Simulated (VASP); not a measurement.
# LaLu2N3 (P-6m2) in VASP: relaxation of cell and atoms with PBE

Aim: the relaxation of cell and atoms of LaLu2N3 with PBE.

All numbers are computed with VASP 6.6.1; they aren't measurements. Logs are shortened: lines on timing, memory, paths and dates and some standing lists are left out, and cuts for length are marked.

### 1 The cell of the first run

Symmetry: P-6m2, No. 187, hexagonal system. The conventional cell has a = 3.815 Å, b = 3.815 Å, c = 9.712 Å, α = 90.00°, β = 90.00°, γ = 120.00°. Within 2.9 Å of La (site symmetry -6m2) lie 3 N at 2.20 Å. Lu (site symmetry 3m) has 6 N at 2.58 Å and 1 Lu at 2.70 Å within 3.4 Å. Within 2.9 Å of N (site symmetry -6m2) lie 3 N at 2.20 Å and 6 Lu at 2.58 Å. Within 2.9 Å of N (site symmetry -6m2) lie 3 La at 2.20 Å. Within 2.9 Å of N (site symmetry -6m2) lie 3 N at 2.20 Å and 6 Lu at 2.58 Å.

The cell was generated, and may not be a known phase.

### 2 Relaxation of cell and atoms, PBE

The input, INCAR:

```
SYSTEM = LaLu2N3
PREC = Accurate
ENCUT = 600
EDIFF = 1E-6
ISMEAR = 0
SIGMA = 0.1
LREAL = .FALSE.
LASPH = .TRUE.
NELM = 60
ALGO = Normal
ISIF = 3
LWAVE = .FALSE.
LCHARG = .FALSE.
GGA = PE
IBRION = 2
NSW = 100
EDIFFG = -0.01
```

The input, KPOINTS:

```
regular mesh
0
G
  12 12 4
  0 0 0
```

The input, POSCAR:

```
LaLu2N3
1.0
    3.8152210744      0.0000000000      0.0000000000
   -1.9076105372      3.3040783715      0.0000000000
    0.0000000000      0.0000000000      9.7116044414
La Lu N
1 2 3
Direct
    0.6666666667      0.3333333333      0.0000000000
    0.3333333333      0.6666666667      0.3609776250
    0.3333333333      0.6666666667      0.6390223750
    0.6666666667      0.3333333333      0.5000000000
    0.0000000000      0.0000000000      0.0000000000
    0.0000000000      0.0000000000      0.5000000000
```

Potentials or basis: VASP PAW PBE potentials, release 64 (La, Lu, N).

Command:

```console
cat potpaw_PBE.64/La/POTCAR potpaw_PBE.64/Lu/POTCAR potpaw_PBE.64/N/POTCAR > POTCAR
mpirun -np 1 vasp_std > vasp.out
```

OUTCAR:

```text
SYSTEM = LaLu2N3
   PREC = Accurate
   ENCUT = 600
   EDIFF = 1E-6
   ISMEAR = 0
   LREAL = .FALSE.
   LASPH = .TRUE.
   NELM = 60
   ISIF = 3
   GGA = PE
   IBRION = 2
   NSW = 100
   EDIFFG = -0.01

 ion  position               nearest neighbor table
   1  0.667  0.333  0.000-   5 2.20   5 2.20   5 2.20
   2  0.333  0.667  0.361-   6 2.58   4 2.58   4 2.58   6 2.58   6 2.58   4 2.58   3 2.70
   3  0.333  0.667  0.639-   6 2.58   4 2.58   4 2.58   6 2.58   6 2.58   4 2.58   2 2.70
   4  0.667  0.333  0.500-   2 2.58   3 2.58   2 2.58   3 2.58   2 2.58   3 2.58
   5  0.000  0.000  0.000-   1 2.20   1 2.20   1 2.20
   6  0.000  0.000  0.500-   2 2.58   3 2.58   2 2.58   3 2.58   2 2.58   3 2.58

  LATTYP: Found a hexagonal cell.
 ALAT       =     3.8152210744
 C/A-ratio  =     2.5454893051

  Lattice vectors:

 A1 = (   3.8152210744,   0.0000000000,   0.0000000000)
 A2 = (  -1.9076105372,   3.3040783715,   0.0000000000)
 A3 = (   0.0000000000,   0.0000000000,   9.7116044414)

Analysis of symmetry for initial positions (statically):
=====================================================================
 Subroutine PRICEL returns:
 Original cell was already a primitive cell.

 Routine SETGRP: Setting up the symmetry group for a
 hexagonal supercell.

 Subroutine GETGRP returns: Found 12 space group operations
 (whereof 12 operations were pure point group operations)
 out of a pool of 24 trial point group operations.

The static configuration has the point symmetry D_3h.

Analysis of symmetry for dynamics (positions and initial velocities):
=====================================================================
 Subroutine PRICEL returns:
 Original cell was already a primitive cell.

 Routine SETGRP: Setting up the symmetry group for a
 hexagonal supercell.

 Subroutine GETGRP returns: Found 12 space group operations
 (whereof 12 operations were pure point group operations)
 out of a pool of 24 trial point group operations.

The dynamic configuration has the point symmetry D_3h.

 Subroutine INISYM returns: Found 12 space group operations
 (whereof 12 operations are pure point group operations),
 and found     1 'primitive' translations

----------------------------------------------------------------------------------------

                                     Primitive cell

  volume of cell :     122.4224

  direct lattice vectors                    reciprocal lattice vectors
     3.815221074  0.000000000  0.000000000     0.262108009  0.151328130  0.000000000
    -1.907610537  3.304078372  0.000000000     0.000000000  0.302656259  0.000000000
     0.000000000  0.000000000  9.711604441     0.000000000  0.000000000  0.102969597

  length of vectors
     3.815221074  3.815221074  9.711604441     0.302656259  0.302656259  0.102969597

  position of ions in fractional coordinates (direct lattice)
     0.666666667  0.333333333  0.000000000
     0.333333333  0.666666667  0.360977625
     0.333333333  0.666666667  0.639022375
     0.666666667  0.333333333  0.500000000
     0.000000000  0.000000000  0.000000000
     0.000000000  0.000000000  0.500000000

  ion indices of the primitive-cell ions
   primitive index   ion index
                 1           1
                 2           2
                 3           3
                 4           4
                 5           5
                 6           6

----------------------------------------------------------------------------------------

 KPOINTS: regular mesh

Automatic generation of k-mesh.
 Grid dimensions read from file:
 generate k-points for:   12   12    4

 Generating k-lattice:

  Cartesian coordinates                     Fractional coordinates (reciprocal lattice)
     0.021842334  0.012610677  0.000000000     0.083333333  0.000000000  0.000000000
     0.000000000  0.025221355  0.000000000     0.000000000  0.083333333  0.000000000
     0.000000000  0.000000000  0.025742399     0.000000000  0.000000000  0.250000000

  Length of vectors
     0.025221355  0.025221355  0.025742399

  Shift w.r.t. Gamma in fractional coordinates (k-lattice)
     0.000000000  0.000000000  0.000000000

 Subroutine IBZKPT returns following result:
 ===========================================

 Found     57 irreducible k-points:

 Following reciprocal coordinates:
            Coordinates               Weight
  0.000000  0.000000  0.000000      1.000000
  0.083333  0.000000  0.000000      6.000000
  0.166667  0.000000  0.000000      6.000000
  0.250000 -0.000000  0.000000      6.000000
  0.333333 -0.000000  0.000000      6.000000
  0.416667  0.000000  0.000000      6.000000
[... 16 lines left out ...]
  0.250000 -0.000000  0.250000     12.000000
  0.333333 -0.000000  0.250000     12.000000
 [... further k-points ...]
   k-points           NKPTS =     57   k-points in BZ     NKDIM =     57   number of bands    NBANDS=     45
   number of dos      NEDOS =    301   number of ions     NIONS =      6
   total plane-waves  NPLWV =  72000
   dimension x,y,z NGX =    30 NGY =   30 NGZ =   80
   dimension x,y,z NGXF=    60 NGYF=   60 NGZF=  160
   ions per type =               1   2   3
   NGX,Y,Z   is equivalent  to a cutoff of  13.07, 13.07, 13.69 a.u.
   NGXF,Y,Z  is equivalent  to a cutoff of  26.14, 26.14, 27.39 a.u.
 SYSTEM =  LaLu2N3
   PREC   = accura    normal or accurate (medium, high low for compatibility)
   ISTART =      0    job   : 0-new  1-cont  2-samecut
   ICHARG =      2    charge: 1-file 2-atom 10-const
   ISPIN  =      1    spin polarized calculation?
   LNONCOLLINEAR =      F non collinear calculations
   LSORBIT =      F    spin-orbit coupling
   LASPH  =      T    aspherical Exc in radial PAW
   ENCUT  =  600.0 eV  44.10 Ry    6.64 a.u.   7.62  7.62 19.40*2*pi/ulx,y,z
   NELM   =     60;   NELMIN=  2; NELMDL= -5     # of ELM steps
   EDIFF  = 0.1E-05   stopping-criterion for ELM
   LREAL  =      F    real-space projection
   EDIFFG = -.1E-01   stopping-criterion for IOM
   NSW    =    100    number of steps for IOM
   IBRION =      2    ionic relax: 0-MD 1-quasi-New 2-CG
   NFREE  =      1    steps in history (QN), initial steepest desc. (CG)
   ISIF   =      3    stress and relaxation
   ISYM   =      2    0-nonsym 1-usesym 2-fastsym
   POTIM  = 0.5000    time-step for ionic-motion
   TEBEG  =    0.0;   TEEND  =   0.0 temperature during run
   PSTRESS=    0.0 pullay stress
   NELECT =      76.0000    total number of electrons
   NUPDOWN=      -1.0000    fix difference up-down
   EMIN   =  10.00;   EMAX   =-10.00  energy-range for DOS
   EFERMI =   0.00;   METHOD = LEGACY
   ISMEAR =     0;   SIGMA  =   0.10  broadening in eV -4-tet -1-fermi 0-gaus
   EFERMI_NEDOS =   21; number of points for ismear=-14 and -15
   IALGO  =     38    algorithm
   IMIX   =      4    mixing-type and parameters
     AMIX     =   0.40;   BMIX     =  1.00
     AMIX_MAG =   1.60;   BMIX_MAG =  1.00
  volume/ion in A,a.u.               =      20.40       137.69
  Fermi-wavevector in a.u.,A,eV,Ry     =   1.396558  2.639112 26.536458  1.950375
  Thomas-Fermi vector in A             =   2.519901
   LORBIT       =      0    0 simple, 1 ext, 2 COOP (PROOUT), +10 PAW based schemes
   GGA     = PE    functional components
   LHFCALC =     F    Hartree Fock is set to
   AEXX    =    0.0000 exact exchange contribution
   IVDW    =     0    specifies the selected vdW correction
   LEPSILON=     F    determine dielectric tensor
   LRPA    =     F    only Hartree local field effects (RPA)
 conjugate gradient relaxation of ions
 non-spin polarized calculation
 Gauss-broadening in eV      SIGMA  =   0.10
  energy-cutoff  :      600.00
  volume of cell :      122.42
 maximum number of plane-waves:      4118
   NGX = 15   NGY = 15   NGZ = 39

--------------------------------------- Ionic step        1  -------------------------------------------

 number of electron      76.0000013 magnetization

 Free energy of the ion-electron system (eV)
  ---------------------------------------------------
  ext. energy  EPLUGINS =         0.00000000
  ---------------------------------------------------
  free energy    TOTEN  =       -38.42262137 eV

  energy without entropy =      -38.40004042  energy(sigma->0) =      -38.41133090

------------------------ aborting loop because EDIFF is reached ----------------------------------------

  FORCE on cell =-STRESS in cart. coord.  units (eV):
  Direction    XX          YY          ZZ          XY          YZ          ZX
  --------------------------------------------------------------------------------------
  -------------------------------------------------------------------------------------
  Total       -0.1958501     -0.1958501     -0.5008423      0.0000000     -0.0000000      0.0000000
  in kB       -2.5631462     -2.5631462     -6.5546659      0.0000000     -0.0000000      0.0000000
  external PRESSURE =      -3.8936528 kB  Pullay stress =       0.0000000 kB
[... 185 lines left out ...]
  energy  without entropy=      -38.4023779461  energy(sigma->0) =      -38.41344146

--------------------------------------- Ionic step        6  -------------------------------------------

 number of electron      76.0000016 magnetization

 Free energy of the ion-electron system (eV)
  ---------------------------------------------------
  ext. energy  EPLUGINS =         0.00000000
  ---------------------------------------------------
  free energy    TOTEN  =       -38.42481654 eV

  energy without entropy =      -38.40297351  energy(sigma->0) =      -38.41389502

 E-fermi :   4.2293     XC(G=0): -10.1092

 val. band max:        4.2285948763   @ k =   0.2500   0.0833   0.0000
 cond. band min:       4.2305544528   @ k =   0.2500   0.2500   0.5000
 fundamental gap:      0.0019595765
 Fermi energy:         4.2292609853

 k-point     1 :       0.0000    0.0000    0.0000
  band No.  band energies     occupation
      1     -52.5573      2.00000
      2     -52.4477      2.00000
      3     -26.9423      2.00000
      4     -24.0032      2.00000
      5     -23.0903      2.00000
      6     -23.0903      2.00000
[... 1141 lines left out ...]
     44       7.4364      0.00000
     45       7.5515      0.00000

 [... further k-points ...]
[... 5 lines left out ...]
  --------------------------------------------------------------------------------------
  -------------------------------------------------------------------------------------
  Total        0.0126654      0.0126654     -0.0371736      0.0000000      0.0000000      0.0000000
  in kB        0.1665462      0.1665462     -0.4888204      0.0000000      0.0000000      0.0000000
  external PRESSURE =      -0.0519093 kB  Pullay stress =       0.0000000 kB
[... 21 lines left out ...]
  FREE ENERGIE OF THE ION-ELECTRON SYSTEM (eV)
  ---------------------------------------------------
  free  energy   TOTEN  =       -38.4248165369 eV

  energy  without entropy=      -38.4029735118  energy(sigma->0) =      -38.41389502

 reached required accuracy - stopping structural energy minimisation
```

It took 41 min on 1 thread of AMD EPYC 7R43 (Zen 3), shared host; peak memory 0.56 GiB.

What came out:

| Quantity | Value |
| --- | --- |
| Free energy | -38.4248 eV |
| Relaxed volume | 20.31 Å³/atom |
| Relaxed cell | a = 3.815 Å, b = 3.815 Å, c = 9.669 Å, α = 90.00°, β = 90.00°, γ = 120.00° |
| Space group after relaxing (to 0.1 Å) | P-6m2 (No. 187) |
| Energy gained by relaxing | 0.4 meV/atom |
| Ionic steps | 6 |
| Pressure after relaxing | 0.0 GPa |
| Largest force after relaxing | 0.008 eV/Å |
| Band gap on the k mesh | zero (bands 38 and 39 overlap by 1.51 eV) |

Forces in eV/Å, atoms in the order of the input:
```
La   0.000  0.000  0.000
Lu   0.000  0.000 -0.008
Lu   0.000  0.000  0.008
N    0.000  0.000  0.000
N    0.000  0.000  0.000
N    0.000  0.000  0.000
```

The path:
| step | energy change (eV) | largest force (eV/Å) | pressure (GPa) | volume (Å³) |
| --- | --- | --- | --- | --- |
| 1 | 0.0000 | 0.1416 | -0.39 | 122.42 |
| 2 | -0.0018 | 0.0236 | 0.21 | 121.55 |
| 3 | -0.0019 | 0.0081 | 0.15 | 121.71 |
| 4 | -0.0019 | 0.0165 | 0.09 | 121.75 |
| 5 | -0.0019 | 0.0129 | 0.08 | 121.73 |
| 6 | -0.0022 | 0.0084 | -0.01 | 121.84 |

Final structure:
```yaml
crystal:
  lattice:
    - [3.81453, 0.00000, 0.00000]
    - [-1.90727, 3.30348, 0.00000]
    - [0.00000, 0.00000, 9.66901]
  atoms:
    - { symbol: La, position: [0.66667, 0.33333, 0.00000] }
    - { symbol: Lu, position: [0.33333, 0.66667, 0.36163] }
    - { symbol: Lu, position: [0.33333, 0.66667, 0.63837] }
    - { symbol: N, position: [0.66667, 0.33333, 0.50000] }
    - { symbol: N, position: [0.00000, 0.00000, 0.00000] }
    - { symbol: N, position: [0.00000, 0.00000, 0.50000] }
```

Levels at points of the mesh, in eV from the Fermi level:
```
           k point  band 36  band 37  band 38  band 39  band 40  band 41
(0.00, 0.00, 0.00)    -1.94    -1.43    -1.43    -0.26     0.21     0.71
(0.50, 0.00, 0.00)    -0.72    -0.52     0.43     0.81     0.88     1.07
(0.00, 0.00, 0.50)    -1.43    -1.43    -1.30    -0.56    -0.26     0.43
(0.50, 0.00, 0.50)    -0.72     0.01     0.17     0.61     0.88     1.10
```

Caveat: spin-orbit coupling is left out, which moves the levels of the heavy elements.
